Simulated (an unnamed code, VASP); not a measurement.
Two plane-wave programs on BN

Contents of INCAR:

```
PREC     = Accurate       # precision mode
ENCUT    = 520            # plane-wave cutoff, eV
EDIFF    = 1E-7           # SCF threshold, eV
ISMEAR   = 1              # smearing method
SIGMA    = 0.05           # smearing width, eV
LREAL    = F              # projectors in reciprocal space
LASPH    = T              # aspherical terms in the spheres
NELM     = 80             # most SCF steps
ALGO     = Normal         # electronic algorithm
ISIF     = 2              # what is computed and relaxed
LWAVE    = F              # write WAVECAR
LCHARG   = F              # write CHGCAR
GGA      = PE             # functional
IVDW     = 12             # dispersion correction
NBANDS   = 16             # bands
```

Contents of KPOINTS:

```
Automatic mesh
0
Gamma
  12 12 4
```

The input POSCAR:

```
BN
1.0
    2.5061127838      0.0000000000      0.0000000000
   -1.2530563919      2.1703573356      0.0000000000
    0.0000000000      0.0000000000      6.5923998870
B N
2 2
Direct
   -0.0049070261     -0.0098140521      0.5000000000
    0.3316014692      0.6632029384      0.0000000000
    0.0013364800      0.0026729601      0.0000000000
    0.6704537965      0.3409075929      0.5000000000
```

Input for the unnamed code:

```yaml
crystal:
  lattice:
    - [2.5061127838, 0.0, 0.0]
    - [-1.2530563919, 2.1703573356, 0.0]
    - [0.0, 0.0, 6.592399887]
  atoms:
    - { symbol: B, position: [-0.0049070261, -0.0098140521, 0.5] }
    - { symbol: B, position: [0.3316014692, 0.6632029384, 0.0] }
    - { symbol: "N", position: [0.00133648, 0.0026729601, 0.0] }
    - { symbol: "N", position: [0.6704537965, 0.3409075929, 0.5] }
basis:
  ecutwfc: 520.0
kpoints:
  mp_grid: { grid: [12, 12, 4] }
hamiltonian:
  xc: pbe
  dispersion: d3bj
scf:
  occupations: { method: methfessel_paxton, width: 0.05 }
output:
  forces: true
  stress: true
  eigenvalues: true
```

Change from the starting cell: mode 4 frozen in at +0.000 Å and mode 10 at -0.021 Å (largest displacements).

Alike in both runs: task single point; functional PBE; dispersion D3(BJ); k mesh 12 × 12 × 4; occupations methfessel-paxton of order 1, width 0.05 eV; no spin polarisation.

|  | VASP | unnamed code |
| --- | --- | --- |
| version | VASP 6.6.1 | unnamed code |
| potentials or method | VASP PAW PBE potentials, release 64 (B, N) | scalar-relativistic, plane waves, PAW |
| plane-wave cutoff (eV) | 520 | 520 |
| valence electrons in the cell | 16 | 16 |

```tsv
	VASP	unnamed code	unnamed code less VASP
gap on the k mesh at the Fermi level (eV)	4.22	4.23	+0.006
least direct gap on the mesh (eV)	4.47	4.47	+0.002
pressure (GPa)	0.4	0.3	-0.04
traceless stress, the component that is largest in VASP (GPa)	3.23	3.13	-0.098
rms of the force components (eV/Å)	0.708	0.710	+0.0017
```

Atom by atom the forces differ by 0.002 eV/Å (rms over components).

Run times:

|  | unnamed code | VASP |
| --- | --- | --- |
| wall time | 6.6 s | not given |
| run on | 1 thread | 1 core |
| processor | Arm Neoverse V1 | Intel Xeon 8259CL |
| launch command | `dft run input.yaml --threads 1 --pin off --max-ram 2048MiB --backend cpu --events-out ev --progress --plain --runs-dir out` | `mpirun -np 1 vasp_std > vasp.out` |

Each run was timed once on a host shared with other jobs, which can slow it. A run may also have computed things that aren't shown. The unnamed code was a development build. These times show the scale of the cost.
